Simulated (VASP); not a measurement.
# Si15SnC15 (a cell with a defect) (vacancy hop of C beside Sn) in VASP: a series of runs

The runs below take Si15SnC15 (a cell with a defect) (vacancy hop of C beside Sn) through single point, with PBE.

All numbers are computed with VASP 6.6.1; they aren't measurements. Logs are shortened: lines on timing, memory, paths and dates and some standing lists are left out, and cuts for length are marked.

### 1 The cell of the first run

The cell holds a defect, 31 atoms: a = 6.188 Å, b = 6.188 Å, c = 10.129 Å, α = 90.00°, β = 90.00°, γ = 120.00°.

### 2 Single point, PBE

INCAR

```
SYSTEM = Si15SnC15
PREC = Accurate ; ENCUT = 520
EDIFF = 1E-6 ; ISMEAR = -1
SIGMA = 0.01 ; LREAL = Auto
LASPH = .True. ; NELM = 120
ALGO = Normal ; ISIF = 2
LWAVE = .False. ; LCHARG = .False.
GGA = PE ; NBANDS = 88
GGA_COMPAT = .False.
```

KPOINTS

```
regular mesh
0
Gamma
  1 1 1
  0 0 0
```

POSCAR

```
Si15SnC15
1.0
    6.1879230300      0.0000000600      0.0000000000
   -3.0939615600      5.3588985100      0.0000000000
    0.0000000000      0.0000000000     10.1287833600
Si Sn C
15 1 15
Direct
    0.3309009888      0.1672528372      0.9398820827
   -0.0100802293     -0.0065985574      0.6906730800
    0.0071663154      0.0058939350      0.1858212317
    0.3309038168      0.6669424647      0.9398730984
    0.1551983236      0.8292679890      0.4413641640
   -0.0100680443      0.4998180122      0.6906678474
    0.0071818726      0.5046083621      0.1858200470
    0.8306181593      0.1669594878      0.9379184708
    0.7145326191      0.2894301794      0.4208259619
    0.4892850500     -0.0037061776      0.6896885590
    0.5017392005      0.0025344704      0.1857543925
    0.8315726835      0.6674151308      0.9385547762
    0.7144722835      0.9282909441      0.4208126335
    0.4880656485      0.4956708857      0.7056667860
    0.5097263761      0.5065038952      0.1831460832
    0.2474798140      0.3754232295      0.4514118663
    0.3237611646      0.1625360098      0.7518854663
    0.1804198076      0.3418532719      0.2305427925
   -0.0018354344      0.0009962868     -0.0031316693
    0.3237828449      0.6645287224      0.7518957341
    0.1676649531      0.8355200199      0.2501773323
   -0.0044852011      0.5140364191      0.5072579615
   -0.0018055719      0.5004924044     -0.0031051113
    0.8255563502      0.1644358349      0.7476679805
    0.6739516862      0.3373788394      0.2425264627
    0.4785400373     -0.0090505593      0.5047730629
    0.4975802555      0.0004338522     -0.0016899364
    0.8199684343      0.6616150584      0.7508835691
    0.6739181655      0.8398574728      0.2425199466
    0.9954632058      0.9847807213      0.5072745479
    0.5019844133      0.5026157829     -0.0035425775
```

Potentials or basis: VASP PAW PBE potentials, release 64 (Si, Sn_d, C).

On the command line:

```console
$ cat potpaw_PBE.64/Si/POTCAR potpaw_PBE.64/Sn_d/POTCAR potpaw_PBE.64/C/POTCAR > POTCAR
$ mpirun -np 1 vasp_gam > vasp.out
```

OUTCAR:

```text
SYSTEM = Si15SnC15
   PREC = Accurate
   ENCUT = 520
   EDIFF = 1E-6
   ISMEAR = -1
   LREAL = Auto
   LASPH = .True.
   NELM = 120
   ISIF = 2
   GGA = PE

 ion  position               nearest neighbor table
   1  0.331  0.167  0.940-  19 1.87  27 1.88  31 1.89  17 1.90  14 2.95   3 3.04  15 3.06  11 3.07
                            10 3.09  12 3.09   4 3.09   8 3.09   8 3.09   4 3.10  12 3.10   2 3.12
   2  0.990  0.993  0.691-  30 1.86  28 1.88  24 1.89  17 1.89   6 3.05  12 3.06   8 3.07   5 3.08
                            10 3.08  14 3.10  14 3.10  10 3.11   1 3.12   6 3.13  13 3.14  16 3.20
   3  0.007  0.006  0.186-  18 1.86  29 1.88  21 1.89  19 1.91  13 2.88   1 3.04  11 3.07  15 3.08
                             7 3.09  12 3.09   8 3.10   7 3.10  15 3.10  11 3.12   5 3.12  16 3.36
   4  0.331  0.667  0.940-  23 1.87  27 1.88  31 1.89  20 1.90  14 2.95   7 3.04  15 3.06  11 3.07
                            10 3.09  12 3.09   1 3.09   8 3.09   8 3.09   1 3.10  12 3.10   6 3.12
   5  0.155  0.829  0.441-  22 1.82  30 1.82  26 1.85  21 1.94   2 3.08   6 3.08  13 3.09   9 3.09
                            10 3.09   3 3.12   7 3.12  16 3.13  16 3.13
   6  0.990  0.500  0.691-  22 1.86  28 1.88  24 1.89  20 1.89   2 3.05  12 3.06   8 3.07  10 3.08
                             5 3.08  14 3.10  14 3.10  10 3.11   4 3.12   2 3.13   9 3.14  16 3.20
   7  0.007  0.505  0.186-  18 1.86  25 1.88  21 1.89  23 1.91   9 2.88   4 3.04  11 3.07  15 3.08
                             3 3.09  12 3.09   8 3.10   3 3.10  15 3.10  11 3.12   5 3.12  16 3.36
   8  0.831  0.167  0.938-  19 1.88  23 1.88  27 1.89  24 1.93  11 3.07   2 3.07   6 3.07   1 3.09
                             4 3.09  12 3.09  12 3.09   4 3.09   1 3.09   3 3.10   7 3.10  10 3.11
   9  0.715  0.289  0.421-  22 1.82  25 1.87  26 1.89  13 2.23  11 2.87   7 2.88  16 3.08   5 3.09
                             6 3.14  16 3.20
  10  0.489  0.996  0.690-  26 1.87  17 1.89  20 1.89  24 1.90   6 3.08   2 3.08   5 3.09   4 3.09
                             1 3.09  14 3.10  14 3.10   2 3.11   6 3.11   8 3.11
  11  0.502  0.003  0.186-  25 1.88  29 1.88  27 1.90  21 1.91   9 2.87  13 2.87   8 3.07   7 3.07
                             3 3.07   1 3.07   4 3.07  15 3.09  15 3.09   3 3.12   7 3.12
  12  0.832  0.667  0.939-  31 1.86  23 1.88  19 1.88  28 1.90  14 2.99  15 3.02   6 3.06   2 3.06
                             4 3.09   1 3.09   7 3.09   3 3.09   8 3.09   8 3.09   1 3.10   4 3.10
  13  0.714  0.928  0.421-  30 1.82  29 1.87  26 1.89   9 2.23  11 2.87   3 2.88  16 3.08   5 3.09
                             2 3.14  16 3.20
  14  0.488  0.496  0.706-  28 1.84  17 1.85  20 1.85  16 2.88   4 2.95   1 2.95  12 2.99   2 3.10
                             6 3.10  10 3.10  10 3.10   2 3.10   6 3.10
  15  0.510  0.507  0.183-  18 1.83  29 1.88  25 1.88  31 1.89  12 3.02  16 3.06   1 3.06   4 3.06
                             7 3.08   3 3.08  11 3.09  11 3.09   3 3.10   7 3.10
  16  0.247  0.375  0.451-  22 2.20  30 2.20  18 2.27  14 2.88  15 3.06   9 3.08  13 3.08   5 3.13
                             5 3.13   6 3.20   2 3.20  13 3.20   9 3.20   7 3.36   3 3.36
  17  0.324  0.163  0.752-  14 1.85  10 1.89   2 1.89   1 1.90
  18  0.180  0.342  0.231-  15 1.83   3 1.86   7 1.86  16 2.27
  19  0.998  0.001  0.997-   1 1.87  12 1.88   8 1.88   3 1.91
  20  0.324  0.665  0.752-  14 1.85  10 1.89   6 1.89   4 1.90
  21  0.168  0.836  0.250-   3 1.89   7 1.89  11 1.91   5 1.94
  22  0.996  0.514  0.507-   5 1.82   9 1.82   6 1.86  16 2.20
  23  0.998  0.500  0.997-   4 1.87  12 1.88   8 1.88   7 1.91
[... 203 lines left out ...]
   LORBIT       =      0    0 simple, 1 ext, 2 COOP (PROOUT), +10 PAW based schemes
   GGA     = PE    functional components
   LHFCALC =     F    Hartree Fock is set to
   AEXX    =    0.0000 exact exchange contribution
   IVDW    =     0    specifies the selected vdW correction
   LEPSILON=     F    determine dielectric tensor
   LRPA    =     F    only Hartree local field effects (RPA)
 non-spin polarized calculation
  energy-cutoff  :      520.00
  volume of cell :      335.88
 maximum number of plane-waves:      4519
 NGX is ok and might be reduce to    48
   NGX = 23   NGY = 23   NGZ = 37

 number of electron     134.0000001 magnetization

 Free energy of the ion-electron system (eV)
  ---------------------------------------------------
  ext. energy  EPLUGINS =         0.00000000
  ---------------------------------------------------
  free energy    TOTEN  =      -208.63150697 eV

  energy without entropy =     -208.63150697  energy(sigma->0) =     -208.63150697

 E-fermi :   9.8078     XC(G=0): -11.2373

 val. band max:        9.5019045842   @ k =   0.0000   0.0000   0.0000
 cond. band min:      10.2076309876   @ k =   0.0000   0.0000   0.0000
 fundamental gap:      0.7057264034
 Fermi energy:         9.8077881978

 k-point     1 :       0.0000    0.0000    0.0000
  band No.  band energies     occupation
      1     -12.6228      2.00000
      2     -12.5888      2.00000
      3     -12.5458      2.00000
      4     -12.4976      2.00000
      5     -12.4882      2.00000
      6      -7.1767      2.00000
[... 71 lines left out ...]
     78      12.6659      0.00000
     79      12.8207      0.00000
 [bands above 79 left out]

------------------------ aborting loop because EDIFF is reached ----------------------------------------

  FORCE on cell =-STRESS in cart. coord.  units (eV):
  Direction    XX          YY          ZZ          XY          YZ          ZX
  --------------------------------------------------------------------------------------
  -------------------------------------------------------------------------------------
  Total       24.7148066     30.2872710      3.0357803     -4.8323390     -3.2172545     -5.5574665
  in kB      117.8935592    144.4751007     14.4811548    -23.0510257    -15.3468158    -26.5099994
  external PRESSURE =      92.2832716 kB  Pullay stress =       0.0000000 kB

 VOLUME and BASIS-vectors are now :
 -----------------------------------------------------------------------------
  energy-cutoff  :      520.00
  volume of cell :      335.88
      direct lattice vectors                 reciprocal lattice vectors
     6.187923030  0.000000060  0.000000000     0.161605112  0.093302757  0.000000000
    -3.093961560  5.358898510  0.000000000    -0.000000002  0.186605511  0.000000000
     0.000000000  0.000000000 10.128783360     0.000000000  0.000000000  0.098728541

 POSITION                                       TOTAL-FORCE (eV/Angst)
 -----------------------------------------------------------------------------------
      1.53012      0.89629      9.51986         0.002876      0.003019      0.002801
      3.05200      5.32354      6.99568         0.000837     -0.000778     -0.000098
      0.02611      0.03158      1.88214        -0.002074     -0.000201     -0.003252
     -0.01589      3.57408      9.51977         0.006712      0.000777      0.005981
     -1.60537      4.44396      4.47048        -0.006817      0.000573      0.003371
      4.57921      2.67847      6.99563         0.000559      0.003088      0.001192
[... 23 lines left out ...]
      3.11298      5.27734      5.13807         0.012489     -0.019494     -0.010339
      1.55117      2.69347     10.09290        -0.002093      0.000741      0.008045
 -----------------------------------------------------------------------------------
    total drift:                                0.021837     -0.015842      0.029534

  FREE ENERGIE OF THE ION-ELECTRON SYSTEM (eV)
  ---------------------------------------------------
  free  energy   TOTEN  =      -208.6315069689 eV

  energy  without entropy=     -208.6315069689  energy(sigma->0) =     -208.63150697
```

stdout:

```text
POSCAR found type information on POSCAR SiSnC
 POSCAR found :  3 types and      31 ions
 scaLAPACK will be used
 LDA part: xc-table for (Slater+PW92), standard interpolation
 POSCAR, INCAR and KPOINTS ok, starting setup
 FFT: planning ... GRIDC
 FFT: planning ... GRID_SOFT
 FFT: planning ... GRID
 WAVECAR not read
 entering main loop
```

Run time: 2.2 min. Hardware: 1 thread of Intel Xeon 8259CL, shared host; peak memory 0.42 GiB.

What came out:

* Free energy: -208.6315 eV
* Pressure: 9.2 GPa
* Largest force: 0.025 eV/Å
* Band gap on the k mesh: 0.71 eV

Forces in eV/Å, atoms in the order of the input:
```
Si   0.003  0.003  0.003
Si   0.001 -0.001  0.000
Si  -0.002  0.000 -0.003
Si   0.007  0.001  0.006
Si  -0.007  0.001  0.003
Si   0.001  0.003  0.001
Si   0.001 -0.003  0.000
Si  -0.005 -0.001  0.009
Si   0.004 -0.002 -0.006
Si  -0.004 -0.001  0.006
Si   0.001 -0.001 -0.003
Si  -0.004  0.001  0.001
Si  -0.002  0.011 -0.001
Si  -0.006 -0.002  0.008
Si  -0.001  0.000 -0.012
Sn  -0.006 -0.008  0.017
C    0.002 -0.003 -0.007
C    0.000  0.006 -0.003
C    0.005 -0.001  0.007
C   -0.006  0.005 -0.010
C   -0.003 -0.010  0.003
C   -0.009  0.009 -0.003
C    0.001  0.001  0.002
C    0.002  0.000 -0.004
C   -0.002  0.001  0.003
C    0.000  0.002 -0.009
C    0.007  0.001  0.002
C    0.015  0.012 -0.007
C   -0.003 -0.004  0.002
C    0.012 -0.019 -0.010
C   -0.002  0.001  0.008
```

Stress tensor (GPa, compression positive):
```
11.79 -2.31 -2.65
-2.31 14.45 -1.53
-2.65 -1.53  1.45
```

Caveat: the k points lie up to 1.17 Å⁻¹ apart; spin-orbit coupling is left out, which moves the levels of the heavy elements.

### 3 Single point, PBE

INCAR

```
SYSTEM = Si15SnC15
PREC = Accurate ; ENCUT = 520
EDIFF = 1E-6 ; ISMEAR = -1
SIGMA = 0.01 ; LREAL = Auto
LASPH = .TRUE. ; NELM = 120
ALGO = Normal ; ISIF = 2
LWAVE = .FALSE. ; LCHARG = .FALSE.
GGA = PE ; NBANDS = 88
NELECT = 132.0 ; GGA_COMPAT = .FALSE.
```

KPOINTS

```
regular mesh
0
G
  1 1 1
  0 0 0
```

POSCAR

```
Si15SnC15
1.0
    6.1879230300      0.0000000560      0.0000000000
   -3.0939615635      5.3588985120      0.0000000000
    0.0000000000      0.0000000000     10.1287833600
Si Sn C
15 1 15
Direct
    0.3354975169      0.1680288445      0.9423372955
    0.0042223118      0.0093886254      0.7235102139
   -0.0042135153     -0.0074904381      0.1818208797
    0.3333033470      0.6675418200      0.9398180819
    0.1808981954      0.8162791746      0.4290170233
    0.0032409167      0.5104778450      0.6950616564
   -0.0039785027      0.4948353975      0.1839193939
    0.8315954001      0.1680294466      0.9423374986
    0.6700374821      0.3410125181      0.4375561412
    0.4998095030      0.0005563323      0.6915628443
    0.5003786957      0.0016977726      0.1877203388
    0.8329236500      0.6667797026      0.9405969094
    0.6344379881      0.8162801461      0.4290131309
    0.5063087477      0.5104775004      0.6950576366
    0.4978813594      0.4948329513      0.1839179167
    0.1428147049      0.2865555024      0.4431528674
    0.3384359309      0.1732113910      0.7502481700
    0.1616339658      0.3241815496      0.2274641131
   -0.0017212515     -0.0024984554     -0.0034773766
    0.3348217719      0.6705744506      0.7502535840
    0.1654614251      0.8282521866      0.2461709067
   -0.0118123137      0.5161432754      0.5095027536
   -0.0015539154      0.5006483884     -0.0034195600
    0.8338368981      0.1732122799      0.7502496312
    0.6667247720      0.3343832953      0.2504060453
    0.5013507686      0.0036437720      0.4999357384
    0.5001235347      0.0011821254      0.0005063246
    0.8387076468      0.6783355456      0.7523769427
    0.6618513733      0.8282564012      0.2461705320
    0.5270299360      0.5161484034      0.5094973557
    0.5012727129      0.5006512161     -0.0034187882
```

Potentials or basis: VASP PAW PBE potentials, release 64 (Si, Sn_d, C).

On the command line:

```console
$ cat potpaw_PBE.64/Si/POTCAR potpaw_PBE.64/Sn_d/POTCAR potpaw_PBE.64/C/POTCAR > POTCAR
$ mpirun -np 1 vasp_gam > vasp.out
```

Wall time 2.3 min (1 thread of Intel Xeon 8259CL, shared host); peak memory 0.41 GiB.

It converged, with:

| Property | Result |
| --- | --- |
| Free energy | -228.6478 eV |
| Largest force | 0.028 eV/Å |

Forces on the atoms (eV/Å):
```
Si  -0.001  0.000  0.001
Si   0.001  0.010  0.013
Si   0.000  0.001 -0.009
Si   0.000  0.001  0.002
Si   0.011 -0.006  0.007
Si   0.000 -0.006 -0.005
Si   0.001 -0.003 -0.009
Si   0.001  0.000  0.001
Si   0.000 -0.005  0.017
Si   0.000  0.004  0.010
Si   0.000 -0.013 -0.002
Si  -0.002  0.009 -0.001
Si  -0.012 -0.005  0.008
Si   0.000 -0.006 -0.003
Si  -0.001 -0.003 -0.009
Sn  -0.005  0.016  0.004
C   -0.011 -0.008 -0.005
C   -0.002  0.003 -0.004
C    0.004 -0.003  0.005
C   -0.002 -0.003 -0.008
C   -0.002  0.016 -0.006
C   -0.011 -0.008 -0.003
C    0.006  0.005  0.013
C    0.011 -0.004 -0.006
C    0.004  0.005 -0.003
C    0.000  0.027 -0.006
C    0.004 -0.007  0.004
C   -0.001 -0.022 -0.005
C    0.003  0.016 -0.009
C    0.007 -0.008  0.000
C   -0.005  0.000  0.008
```

Levels at points of the mesh, in eV from the Fermi level:
| k point | band 62 | band 63 | band 64 | band 65 | band 66 | band 67 | band 68 | band 69 | band 70 | band 71 |
| --- | --- | --- | --- | --- | --- | --- | --- | --- | --- | --- |
| (0.00, 0.00, 0.00) | -0.83 | -0.70 | -0.54 | -0.30 | -0.27 | 1.98 | 2.09 | 2.10 | 2.27 | 2.42 |

Caveat: the k points lie up to 1.17 Å⁻¹ apart; the cell carries a net charge on a neutralising background, which shifts energy and pressure; the cell is charged against a uniform background, so pressure and absolute levels hang on convention; spin-orbit coupling is left out, which moves the levels of the heavy elements.

[end of part 1 of 3]
